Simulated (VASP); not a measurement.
Input of a VASP 6.6.1 run:

The input INCAR:

```
SYSTEM = CsI
PREC = Accurate ; ENCUT = 500
EDIFF = 1E-6 ; ISMEAR = 0
SIGMA = 0.02 ; LREAL = .FALSE.
LASPH = .TRUE. ; NELM = 120
ALGO = Normal ; ISIF = 2
LWAVE = .FALSE. ; LCHARG = .FALSE.
GGA = PS ; NBANDS = 15
GGA_COMPAT = .FALSE.
```

Contents of KPOINTS:

```
Automatic mesh
0
G
  4 4 4
  0 0 0
```

The input POSCAR:

```
CsI
1.0
    4.5667000000      0.0000000000      0.0000000000
    0.0000000000      4.5667000000      0.0000000000
    0.0000000000      0.0000000000      4.7189233333
Cs I
1 1
Direct
    0.0000000000      0.0000000000      0.0000000000
    0.5000000000      0.5000000000      0.5000000000
```

Potentials or basis: VASP PAW PBE potentials, release 64 (Cs_sv, I).

Run with:

```bash
$ cat potpaw_PBE.64/Cs_sv/POTCAR potpaw_PBE.64/I/POTCAR > POTCAR
$ mpirun -np 1 vasp_std > vasp.out
```

What does it give for the pressure?

-0.7 GPa.

Estimate the band gap on the k mesh.

3.54 eV (least direct gap 3.63 eV).

Stress tensor (GPa, compression positive):
```
-0.53  0.00  0.00
 0.00 -0.53  0.00
 0.00  0.00 -1.10
```

Caveat: the PAW data sets were made with another functional, which shifts forces and pressure a little; spin-orbit coupling is left out, which moves the levels of the heavy elements. A k mesh can miss the band edges.

The PBEsol single point behind this (2 atoms in its input) took 36 s of wall time on one MPI rank of AMD EPYC 7R43 (Zen 3). The host was shared with other jobs.
